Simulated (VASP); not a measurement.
Set up this calculation in VASP 6.6.1, as the native input.

```
Task                   : single point
Functional             : r2SCAN
Potentials or basis    : VASP PAW PBE potentials, release 64 (Hf_pv, N)
Cutoff                 : 520 eV
k mesh                 : 18 × 18 × 18
Occupations            : gaussian, width 0.15 eV
Spin                   : no spin polarisation
Dipole correction      : no
Further INCAR settings : ALGO = Normal; EDIFF = 1e-06; NBANDS = 14
```

Crystal: HfN.

```xyz
2
Lattice="0.0000 2.1912 2.2590 2.1912 0.0000 2.2590 2.1912 2.1912 0.0000" Properties=species:S:1:pos:R:3 pbc="T T T"
Hf    0.0000    0.0000    0.0000
N     2.1912    2.1912    2.2590
```

This cell differs from its parent crystal: strain -0.030 along x and y, +0.000 along z.

These files were run (other wordings do the same):

POSCAR

```
HfN
1.0
    0.0000000000      2.1912300000      2.2590000000
    2.1912300000      0.0000000000      2.2590000000
    2.1912300000      2.1912300000      0.0000000000
Hf N
1 1
Direct
    0.0000000000      0.0000000000      0.0000000000
    0.5000000000      0.5000000000      0.5000000000
```

INCAR.step1

```
SYSTEM = HfN
ALGO = Normal
EDIFF = 1E-4
ENCUT = 520
GGA = PE
ISMEAR = 0
LASPH = .True.
LCHARG = .False.
LREAL = .False.
LWAVE = .True.
NBANDS = 14
NELM = 80
PREC = Accurate
SIGMA = 0.15
```

INCAR.step2

```
SYSTEM = HfN
ALGO = Normal
EDIFF = 1E-6
ENCUT = 520
ISIF = 2
ISMEAR = 0
ISTART = 1
LASPH = .True.
LCHARG = .False.
LMIXTAU = .True.
LREAL = .False.
LWAVE = .False.
METAGGA = R2SCAN
NBANDS = 14
NELM = 80
PREC = Accurate
SIGMA = 0.15
```

KPOINTS

```
k-points
0
Gamma
  18 18 18
  0 0 0
```

Potentials or basis: VASP PAW PBE potentials, release 64 (Hf_pv, N).

Run with:

```console
$ cat potpaw_PBE.64/Hf_pv/POTCAR potpaw_PBE.64/N/POTCAR > POTCAR
$ cp INCAR.step1 INCAR
$ mpirun -np 1 vasp_std > vasp.out
$ cp INCAR.step2 INCAR
$ mpirun -np 1 vasp_std > vasp.out
```

It gave:

* Pressure: 19.3 GPa
* Band gap on the k mesh: zero (an odd number of electrons rules out a gap without spin polarisation)

Caveat: the cell differs from its parent crystal (strain -0.030 along x and y, +0.000 along z); the stress differs along the axes, from 7 to 26 GPa; the PAW data sets were made with another functional, which shifts forces and pressure a little; spin-orbit coupling is left out, which moves the levels of the heavy elements; an odd number of electrons without spin polarisation forces a metal; a magnetic or distorted state may lie lower.

Wall time 13 min on 1 thread of Oxide Virtual Turin-like Processor (shared host), peak memory 0.24 GiB.
